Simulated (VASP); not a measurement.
# Sb (I4/mmm) in VASP: electric field gradients with PBEsol

Aim: the electric field gradients of Sb with PBEsol.

Program: VASP 6.6.1. These are calculated values, not measurements. Logs are shortened: lines on timing, memory, paths and dates and some standing lists are left out, and cuts for length are marked.

## Step 1: The cell of the first run

It takes space group I4/mmm (No. 139, tetragonal). Conventional cell: a = 3.260 Å, b = 3.260 Å, c = 4.702 Å, α = 90.00°, β = 90.00°, γ = 90.00°. Sb (site symmetry 4/mmm) has 12 Sb at 3.26 to 3.29 Å within 4.3 Å.

## Step 2: Electric field gradients, PBEsol (zz strain of +2 %)

INCAR

```
SYSTEM = Sb
PREC = Accurate
ENCUT = 400
EDIFF = 1E-8
ISMEAR = -1
SIGMA = 0.03
LREAL = .False.
LASPH = .True.
NELM = 120
ALGO = Normal
ISIF = 2
LWAVE = .False.
LCHARG = .False.
GGA = PS
LEFG = .True.
NBANDS = 8
GGA_COMPAT = .False.
```

KPOINTS

```
regular mesh
0
Gamma
  14 14 14
  0 0 0
```

POSCAR

```
Sb
1.0
    0.0000000000      2.3050000000      2.3511000000
    2.3050000000      0.0000000000      2.3511000000
    2.3050000000      2.3050000000      0.0000000000
Sb
1
Direct
    0.0000000000      0.0000000000      0.0000000000
```

Potentials or basis: VASP PAW PBE potentials, release 64 (Sb).

Command:

```bash
> cat potpaw_PBE.64/Sb/POTCAR > POTCAR
> mpirun -np 1 vasp_std > vasp.out
```

OUTCAR:

```text
SYSTEM = Sb
   PREC = Accurate
   ENCUT = 400
   EDIFF = 1E-8
   ISMEAR = -1
   LREAL = .False.
   LASPH = .True.
   NELM = 120
   ISIF = 2
   GGA = PS

 ion  position               nearest neighbor table
   1  0.000  0.000  0.000-

  LATTYP: Found a body centered tetragonal cell.
 ALAT       =     3.2597622613
 C/A-ratio  =     1.4424978336

  Lattice vectors:

 A1 = (  -2.3050000000,   0.0000000000,   2.3511000000)
 A2 = (   2.3050000000,   0.0000000000,   2.3511000000)
 A3 = (   0.0000000000,   2.3050000000,  -2.3511000000)

Analysis of symmetry for initial positions (statically):
=====================================================================
 Subroutine PRICEL returns:
 Original cell was already a primitive cell.

 Routine SETGRP: Setting up the symmetry group for a
 body centered tetragonal supercell.

 Subroutine GETGRP returns: Found 16 space group operations
 (whereof 16 operations were pure point group operations)
 out of a pool of 16 trial point group operations.

The static configuration has the point symmetry D_4h.

Analysis of symmetry for dynamics (positions and initial velocities):
=====================================================================
 Subroutine PRICEL returns:
 Original cell was already a primitive cell.

 Routine SETGRP: Setting up the symmetry group for a
 body centered tetragonal supercell.

 Subroutine GETGRP returns: Found 16 space group operations
 (whereof 16 operations were pure point group operations)
 out of a pool of 16 trial point group operations.

The dynamic configuration has the point symmetry D_4h.

 Subroutine INISYM returns: Found 16 space group operations
 (whereof 16 operations are pure point group operations),
 and found     1 'primitive' translations

----------------------------------------------------------------------------------------

                                     Primitive cell

  volume of cell :      24.9829

  direct lattice vectors                    reciprocal lattice vectors
     0.000000000  2.305000000  2.351100000    -0.216919740  0.216919740  0.212666411
     2.305000000  0.000000000  2.351100000     0.216919740 -0.216919740  0.212666411
     2.305000000  2.305000000  0.000000000     0.216919740  0.216919740 -0.212666411

  length of vectors
     3.292521254  3.292521254  3.259762261     0.373276505  0.373276505  0.373276505

  position of ions in fractional coordinates (direct lattice)
     0.000000000  0.000000000  0.000000000

  ion indices of the primitive-cell ions
   primitive index   ion index
                 1           1

----------------------------------------------------------------------------------------

 KPOINTS: regular mesh

Automatic generation of k-mesh.
 Grid dimensions read from file:
 generate k-points for:   14   14   14

 Generating k-lattice:

  Cartesian coordinates                     Fractional coordinates (reciprocal lattice)
    -0.015494267  0.015494267  0.015190458     0.071428571  0.000000000  0.000000000
     0.015494267 -0.015494267  0.015190458     0.000000000  0.071428571  0.000000000
     0.015494267  0.015494267 -0.015190458     0.000000000  0.000000000  0.071428571

  Length of vectors
     0.026662608  0.026662608  0.026662608

  Shift w.r.t. Gamma in fractional coordinates (k-lattice)
     0.000000000  0.000000000  0.000000000

 Subroutine IBZKPT returns following result:
 ===========================================

 Found    244 irreducible k-points:

 Following reciprocal coordinates:
            Coordinates               Weight
  0.000000  0.000000  0.000000      1.000000
  0.071429  0.000000  0.000000      8.000000
  0.142857  0.000000  0.000000      8.000000
  0.214286  0.000000  0.000000      8.000000
  0.285714  0.000000  0.000000      8.000000
  0.357143  0.000000  0.000000      8.000000
[... 16 lines left out ...]
  0.214286  0.142857  0.000000      8.000000
  0.285714  0.142857  0.000000      8.000000
 [... further k-points ...]
   k-points           NKPTS =    244   k-points in BZ     NKDIM =    244   number of bands    NBANDS=      8
   number of dos      NEDOS =    301   number of ions     NIONS =      1
   total plane-waves  NPLWV =  13824
   dimension x,y,z NGX =    24 NGY =   24 NGZ =   24
   dimension x,y,z NGXF=    48 NGYF=   48 NGZF=   48
   ions per type =               1
   NGX,Y,Z   is equivalent  to a cutoff of  12.12, 12.12, 12.24 a.u.
   NGXF,Y,Z  is equivalent  to a cutoff of  24.24, 24.24, 24.48 a.u.
 SYSTEM =  Sb
   PREC   = accura    normal or accurate (medium, high low for compatibility)
   ISTART =      0    job   : 0-new  1-cont  2-samecut
   ICHARG =      2    charge: 1-file 2-atom 10-const
   ISPIN  =      1    spin polarized calculation?
   LNONCOLLINEAR =      F non collinear calculations
   LSORBIT =      F    spin-orbit coupling
   LASPH  =      T    aspherical Exc in radial PAW
   ENCUT  =  400.0 eV  29.40 Ry    5.42 a.u.   5.37  5.37  5.32*2*pi/ulx,y,z
   NELM   =    120;   NELMIN=  2; NELMDL= -5     # of ELM steps
   EDIFF  = 0.1E-07   stopping-criterion for ELM
   LREAL  =      F    real-space projection
   EDIFFG = 0.1E-06   stopping-criterion for IOM
   NSW    =      0    number of steps for IOM
   IBRION =     -1    ionic relax: 0-MD 1-quasi-New 2-CG
   NFREE  =      0    steps in history (QN), initial steepest desc. (CG)
   ISIF   =      2    stress and relaxation
   ISYM   =      2    0-nonsym 1-usesym 2-fastsym
   POTIM  = 0.5000    time-step for ionic-motion
   TEBEG  =    0.0;   TEEND  =   0.0 temperature during run
   PSTRESS=    0.0 pullay stress
   NELECT =       5.0000    total number of electrons
   NUPDOWN=      -1.0000    fix difference up-down
   EMIN   =  10.00;   EMAX   =-10.00  energy-range for DOS
   EFERMI =   0.00;   METHOD = LEGACY
   ISMEAR =    -1;   SIGMA  =   0.03  broadening in eV -4-tet -1-fermi 0-gaus
   EFERMI_NEDOS =   21; number of points for ismear=-14 and -15
   IALGO  =     38    algorithm
   IMIX   =      4    mixing-type and parameters
     AMIX     =   0.40;   BMIX     =  1.00
     AMIX_MAG =   1.60;   BMIX_MAG =  1.00
  volume/ion in A,a.u.               =      24.98       168.59
  Fermi-wavevector in a.u.,A,eV,Ry     =   0.957599  1.809600 12.476495  0.916997
  Thomas-Fermi vector in A             =   2.086632
   LORBIT       =      0    0 simple, 1 ext, 2 COOP (PROOUT), +10 PAW based schemes
   GGA     = PS    functional components
   LHFCALC =     F    Hartree Fock is set to
   AEXX    =    0.0000 exact exchange contribution
   IVDW    =     0    specifies the selected vdW correction
   LEPSILON=     F    determine dielectric tensor
   LRPA    =     F    only Hartree local field effects (RPA)
 non-spin polarized calculation
  energy-cutoff  :      400.00
  volume of cell :       24.98
 maximum number of plane-waves:       467
 NGX is ok and might be reduce to    24

 number of electron       5.0000000 magnetization

 Free energy of the ion-electron system (eV)
  ---------------------------------------------------
  ext. energy  EPLUGINS =         0.00000000
  ---------------------------------------------------
  free energy    TOTEN  =        -4.28101418 eV

  energy without entropy =       -4.27846020  energy(sigma->0) =       -4.27973719

 E-fermi :   9.4240     XC(G=0): -10.6617

 val. band max:        9.4203551129   @ k =   0.4286  -0.0000   0.3571
 cond. band min:       9.4359919225   @ k =  -0.4286   0.1429   0.3571
 fundamental gap:      0.0156368096
 Fermi energy:         9.4240377181

 k-point     1 :       0.0000    0.0000    0.0000
  band No.  band energies     occupation
      1      -4.1661      2.00000
      2      15.2618      0.00000
      3      15.2618      0.00000
      4      15.2780      0.00000
      5      19.5477      0.00000
      6      19.6318      0.00000
      7      19.6761      0.00000
      8      19.6761      0.00000

 k-point     2 :       0.0714    0.0000    0.0000
  band No.  band energies     occupation
      1      -4.0576      2.00000
      2      14.1886      0.00000
      3      15.0996      0.00000
      4      15.1193      0.00000
      5      18.6816      0.00000
      6      19.8447      0.00000
      7      19.9211      0.00000
      8      21.3199      0.00000
[... 221 lines left out ...]
 k-point    23 :       0.2143    0.1429    0.0000
  band No.  band energies     occupation
      1      -3.2152      2.00000
      2      11.4090      0.00000
      3      12.9366      0.00000
      4      13.3133      0.00000
      5      16.8243      0.00000
      6      18.1204      0.00000
      7      22.0820      0.00000
      8      22.6832      0.00000

 k-point    24 :       0.2857    0.1429    0.0000
  band No.  band energies     occupation
      1      -2.6170      2.00000
      2       9.2476      1.99443
      3      12.5410      0.00000
      4      12.7106      0.00000
      5      16.7051      0.00000
      6      18.5287      0.00000
      7      21.8833      0.00000
      8      22.4856      0.00000

 [... further k-points ...]

------------------------ aborting loop because EDIFF is reached ----------------------------------------

  FORCE on cell =-STRESS in cart. coord.  units (eV):
  Direction    XX          YY          ZZ          XY          YZ          ZX
  --------------------------------------------------------------------------------------
  -------------------------------------------------------------------------------------
  Total        0.4438995      0.4438995      0.6945553      0.0000000      0.0000000      0.0000000
  in kB       28.4676951     28.4676951     44.5424857      0.0000000      0.0000000      0.0000000
  external PRESSURE =      33.8259586 kB  Pullay stress =       0.0000000 kB

 VOLUME and BASIS-vectors are now :
 -----------------------------------------------------------------------------
  energy-cutoff  :      400.00
  volume of cell :       24.98
      direct lattice vectors                 reciprocal lattice vectors
     0.000000000  2.305000000  2.351100000    -0.216919740  0.216919740  0.212666411
     2.305000000  0.000000000  2.351100000     0.216919740 -0.216919740  0.212666411
     2.305000000  2.305000000  0.000000000     0.216919740  0.216919740 -0.212666411

 POSITION                                       TOTAL-FORCE (eV/Angst)
 -----------------------------------------------------------------------------------
      0.00000      0.00000      0.00000         0.000000      0.000000      0.000000
 -----------------------------------------------------------------------------------
    total drift:                               -0.000000     -0.000000      0.000000

  FREE ENERGIE OF THE ION-ELECTRON SYSTEM (eV)
  ---------------------------------------------------
  free  energy   TOTEN  =        -4.2810141755 eV

  energy  without entropy=       -4.2784602032  energy(sigma->0) =       -4.27973719

 Electric field gradients (V/A^2)
---------------------------------------------------------------------
 ion       V_xx      V_yy      V_zz      V_xy      V_xz      V_yz
---------------------------------------------------------------------
   1       2.499     2.499    -4.998     0.000    -0.000    -0.000
---------------------------------------------------------------------

 Electric field gradients after diagonalization (V/A^2)
 (convention: |V_zz| > |V_xx| > |V_yy|)
----------------------------------------------------------------------
 ion       V_xx      V_yy      V_zz     asymmetry (V_yy - V_xx)/ V_zz
----------------------------------------------------------------------
   1       2.499     2.499    -4.998       0.000
----------------------------------------------------------------------

           NMR quadrupolar parameters

 Cq : quadrupolar parameter    Cq=e*Q*V_zz/h
 eta: asymmetry parameters     (V_yy - V_xx)/ V_zz
 Q  : nuclear electric quadrupole moment in mb (millibarn)
----------------------------------------------------------------------
 ion       Cq(MHz)       eta       Q (mb)
----------------------------------------------------------------------
   1      -0.012       0.000       1.000
----------------------------------------------------------------------
```

Wall time 20 s (1 thread of Intel Xeon 8481C, shared host); peak memory 0.16 GiB.

Results:

```
Free energy                             : -4.2810 eV
Pressure                                : 3.4 GPa
Band gap on the k mesh                  : zero (an odd number of electrons rules out a gap without spin polarisation)
Largest electric field gradient by atom : Sb -5.0 V/Å²
```

Electric field gradients, principal values (V/Å²):
```
atom  least  middle  greatest (by size)
1 Sb  2.499   2.499              -4.998
```

Caveat: the cell differs from its parent crystal (zz strain of +2 %); the cell stands under pressure; without QUAD_EFG the Cq values of the log hold for a quadrupole moment of 1 mb, not for the nuclei; the PAW data sets were made with another functional, which shifts forces and pressure a little; spin-orbit coupling is left out, which moves the levels of the heavy elements; an odd number of electrons without spin polarisation forces a metal; a magnetic or distorted state may lie lower.
